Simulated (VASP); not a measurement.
# BAs (F-43m) in VASP: notebook, part 2 of 2

VASP 6.6.1. The steps go on from the part before.

## (3) Single point, r2SCAN

File POSCAR:

```
BAs
1.0
    0.0000000000      2.3919223272      2.3919223272
    2.3919223272      0.0000000000      2.3919223272
    2.3919223272      2.3919223272      0.0000000000
B As
1 1
Direct
    0.0000000000      0.0000000000      0.0000000000
    0.7500000000      0.7500000000      0.7500000000
```

File INCAR.step1:

```
SYSTEM = BAs
PREC = Accurate
ENCUT = 550
ISMEAR = 0
SIGMA = 0.01
LREAL = .FALSE.
LASPH = .TRUE.
NELM = 120
NBANDS = 11
GGA = PE
ALGO = Normal
EDIFF = 1E-5
LWAVE = .TRUE.
LCHARG = .FALSE.
GGA_COMPAT = .FALSE.
```

File INCAR.step2:

```
SYSTEM = BAs
PREC = Accurate
ENCUT = 550
EDIFF = 1E-6
ISMEAR = 0
SIGMA = 0.01
LREAL = .FALSE.
LASPH = .TRUE.
NELM = 120
ALGO = Normal
ISIF = 2
LWAVE = .FALSE.
LCHARG = .FALSE.
METAGGA = R2SCAN
LMIXTAU = .TRUE.
NBANDS = 11
ISTART = 1
GGA_COMPAT = .FALSE.
```

File KPOINTS:

```
Automatic mesh
0
G
  10 10 10
  0 0 0
```

Potentials or basis: VASP PAW PBE potentials, release 64 (B, As).

Command:

```sh
$ cat potpaw_PBE.64/B/POTCAR potpaw_PBE.64/As/POTCAR > POTCAR
$ cp INCAR.step1 INCAR
$ mpirun -np 1 vasp_std > vasp.out
$ cp INCAR.step2 INCAR
$ mpirun -np 1 vasp_std > vasp.out
```

OUTCAR:

```text
SYSTEM = BAs
   PREC = Accurate
   ENCUT = 550
   EDIFF = 1E-6
   ISMEAR = 0
   LREAL = .FALSE.
   LASPH = .TRUE.
   NELM = 120
   ISIF = 2
   METAGGA = R2SCAN
   ISTART = 1

 ion  position               nearest neighbor table
   1  0.000  0.000  0.000-   2 2.07   2 2.07   2 2.07   2 2.07
   2  0.750  0.750  0.750-   1 2.07   1 2.07   1 2.07   1 2.07

  LATTYP: Found a face centered cubic cell.
 ALAT       =     4.7838446544

  Lattice vectors:

 A1 = (   0.0000000000,   2.3919223272,   2.3919223272)
 A2 = (   2.3919223272,   0.0000000000,   2.3919223272)
 A3 = (   2.3919223272,   2.3919223272,   0.0000000000)

Analysis of symmetry for initial positions (statically):
=====================================================================
 Subroutine PRICEL returns:
 Original cell was already a primitive cell.

 Routine SETGRP: Setting up the symmetry group for a
 face centered cubic supercell.

 Subroutine GETGRP returns: Found 24 space group operations
 (whereof 24 operations were pure point group operations)
 out of a pool of 48 trial point group operations.

The static configuration has the point symmetry T_d .

Analysis of symmetry for dynamics (positions and initial velocities):
=====================================================================
 Subroutine PRICEL returns:
 Original cell was already a primitive cell.

 Routine SETGRP: Setting up the symmetry group for a
 face centered cubic supercell.

 Subroutine GETGRP returns: Found 24 space group operations
 (whereof 24 operations were pure point group operations)
 out of a pool of 48 trial point group operations.

The dynamic configuration has the point symmetry T_d .

 Subroutine INISYM returns: Found 24 space group operations
 (whereof 24 operations are pure point group operations),
 and found     1 'primitive' translations

----------------------------------------------------------------------------------------

                                     Primitive cell

  volume of cell :      27.3698

  direct lattice vectors                    reciprocal lattice vectors
     0.000000000  2.391922327  2.391922327    -0.209036888  0.209036888  0.209036888
     2.391922327  0.000000000  2.391922327     0.209036888 -0.209036888  0.209036888
     2.391922327  2.391922327  0.000000000     0.209036888  0.209036888 -0.209036888

  length of vectors
     3.382688995  3.382688995  3.382688995     0.362062511  0.362062511  0.362062511

  position of ions in fractional coordinates (direct lattice)
     0.000000000  0.000000000  0.000000000
     0.750000000  0.750000000  0.750000000

  ion indices of the primitive-cell ions
   primitive index   ion index
                 1           1
                 2           2

----------------------------------------------------------------------------------------

 KPOINTS: Automatic mesh

Automatic generation of k-mesh.
 Grid dimensions read from file:
 generate k-points for:   10   10   10

 Generating k-lattice:

  Cartesian coordinates                     Fractional coordinates (reciprocal lattice)
[... 21 lines left out ...]
  0.400000  0.000000  0.000000      8.000000
  0.500000  0.000000  0.000000      4.000000
[... 16 lines left out ...]
  0.300000  0.300000  0.000000      6.000000
  0.400000  0.300000  0.000000     24.000000
 [... further k-points ...]
   k-points           NKPTS =     47   k-points in BZ     NKDIM =     47   number of bands    NBANDS=     11
   number of dos      NEDOS =    301   number of ions     NIONS =      2
   total plane-waves  NPLWV =  21952
   dimension x,y,z NGX =    28 NGY =   28 NGZ =   28
   dimension x,y,z NGXF=    56 NGYF=   56 NGZF=   56
   ions per type =               1   1
   NGX,Y,Z   is equivalent  to a cutoff of  13.76, 13.76, 13.76 a.u.
   NGXF,Y,Z  is equivalent  to a cutoff of  27.52, 27.52, 27.52 a.u.
 SYSTEM =  BAs
   PREC   = accura    normal or accurate (medium, high low for compatibility)
   ISTART =      1    job   : 0-new  1-cont  2-samecut
   ICHARG =      0    charge: 1-file 2-atom 10-const
   ISPIN  =      1    spin polarized calculation?
   LNONCOLLINEAR =      F non collinear calculations
   LSORBIT =      F    spin-orbit coupling
   LASPH  =      T    aspherical Exc in radial PAW
   ENCUT  =  550.0 eV  40.42 Ry    6.36 a.u.   6.47  6.47  6.47*2*pi/ulx,y,z
   NELM   =    120;   NELMIN=  2; NELMDL=  0     # of ELM steps
   EDIFF  = 0.1E-05   stopping-criterion for ELM
   LREAL  =      F    real-space projection
   EDIFFG = 0.1E-04   stopping-criterion for IOM
   NSW    =      0    number of steps for IOM
   IBRION =     -1    ionic relax: 0-MD 1-quasi-New 2-CG
   NFREE  =      0    steps in history (QN), initial steepest desc. (CG)
   ISIF   =      2    stress and relaxation
   ISYM   =      2    0-nonsym 1-usesym 2-fastsym
   POTIM  = 0.5000    time-step for ionic-motion
   TEBEG  =    0.0;   TEEND  =   0.0 temperature during run
   PSTRESS=    0.0 pullay stress
   NELECT =       8.0000    total number of electrons
   NUPDOWN=      -1.0000    fix difference up-down
   EMIN   =  10.00;   EMAX   =-10.00  energy-range for DOS
   EFERMI =   0.00;   METHOD = LEGACY
   ISMEAR =     0;   SIGMA  =   0.01  broadening in eV -4-tet -1-fermi 0-gaus
   EFERMI_NEDOS =   21; number of points for ismear=-14 and -15
   IALGO  =     38    algorithm
   IMIX   =      4    mixing-type and parameters
     AMIX     =   0.40;   BMIX     =  1.00
     AMIX_MAG =   1.60;   BMIX_MAG =  1.00
  volume/ion in A,a.u.               =      13.68        92.35
  Fermi-wavevector in a.u.,A,eV,Ry     =   1.086462  2.053115 16.060304  1.180399
  Thomas-Fermi vector in A             =   2.222599
   LORBIT       =      0    0 simple, 1 ext, 2 COOP (PROOUT), +10 PAW based schemes
   METAGGA = R2SCAN    functional components
   LHFCALC =     F    Hartree Fock is set to
   AEXX    =    0.0000 exact exchange contribution
   IVDW    =     0    specifies the selected vdW correction
   LEPSILON=     F    determine dielectric tensor
   LRPA    =     F    only Hartree local field effects (RPA)
 non-spin polarized calculation
 Gauss-broadening in eV      SIGMA  =   0.01
  energy-cutoff  :      550.00
  volume of cell :       27.37
 maximum number of plane-waves:       821
 NGX is ok and might be reduce to    28

 number of electron       8.0000000 magnetization

 Free energy of the ion-electron system (eV)
  ---------------------------------------------------
  ext. energy  EPLUGINS =         0.00000000
  ---------------------------------------------------
  free energy    TOTEN  =       -22.25669780 eV

  energy without entropy =      -22.25669780  energy(sigma->0) =      -22.25669780

 E-fermi :   6.0852     XC(G=0): -11.1138

 val. band max:        5.9755217593   @ k =   0.0000   0.0000   0.0000
 cond. band min:       7.3504839450   @ k =   0.4000   0.4000   0.0000
 fundamental gap:      1.3749621857
 Fermi energy:         6.0851924794

 k-point     1 :       0.0000    0.0000    0.0000
  band No.  band energies     occupation
      1     -10.1418      2.00000
      2       5.9755      2.00000
      3       5.9755      2.00000
      4       5.9755      2.00000
      5       9.4161      0.00000
      6       9.4161      0.00000
      7       9.4161      0.00000
      8      11.0706      0.00000
      9      16.3310      0.00000
     10      19.3993      0.00000
     11      19.3993      0.00000
[... 309 lines left out ...]
 k-point    24 :       0.4000    0.3000    0.0000
  band No.  band energies     occupation
      1      -7.3660      2.00000
      2      -0.8424      2.00000
      3       1.8100      2.00000
      4       2.3067      2.00000
      5       7.8842      0.00000
      6       9.6842      0.00000
      7      15.3600      0.00000
      8      15.5919      0.00000
      9      18.8906      0.00000
     10      22.5312      0.00000
     11      22.6935      0.00000

 [... further k-points ...]

------------------------ aborting loop because EDIFF is reached ----------------------------------------

  FORCE on cell =-STRESS in cart. coord.  units (eV):
  Direction    XX          YY          ZZ          XY          YZ          ZX
  --------------------------------------------------------------------------------------
  -------------------------------------------------------------------------------------
  Total        0.0412546      0.0412546      0.0412546     -0.0000000     -0.0000000     -0.0000000
  in kB        2.4149711      2.4149711      2.4149711     -0.0000000     -0.0000000     -0.0000000
  external PRESSURE =       2.4149711 kB  Pullay stress =       0.0000000 kB

 VOLUME and BASIS-vectors are now :
 -----------------------------------------------------------------------------
  energy-cutoff  :      550.00
  volume of cell :       27.37
      direct lattice vectors                 reciprocal lattice vectors
     0.000000000  2.391922327  2.391922327    -0.209036888  0.209036888  0.209036888
     2.391922327  0.000000000  2.391922327     0.209036888 -0.209036888  0.209036888
     2.391922327  2.391922327  0.000000000     0.209036888  0.209036888 -0.209036888

 POSITION                                       TOTAL-FORCE (eV/Angst)
 -----------------------------------------------------------------------------------
      0.00000      0.00000      0.00000        -0.000000     -0.000000      0.000000
      3.58788      3.58788      3.58788         0.000000      0.000000     -0.000000
 -----------------------------------------------------------------------------------
    total drift:                                0.000000      0.000000      0.000000

  FREE ENERGIE OF THE ION-ELECTRON SYSTEM (eV)
  ---------------------------------------------------
  free  energy   TOTEN  =       -22.2566977979 eV

  energy  without entropy=      -22.2566977979  energy(sigma->0) =      -22.25669780
```

Wall time 63 s (1 thread of Intel Xeon 8481C, shared host); peak memory 0.17 GiB.

What came out:

```
Free energy            : -22.2567 eV
Pressure               : 0.2 GPa
Band gap on the k mesh : 1.38 eV (least direct gap 3.44 eV)
```

Caveat: the PAW data sets were made with another functional, which shifts forces and pressure a little.
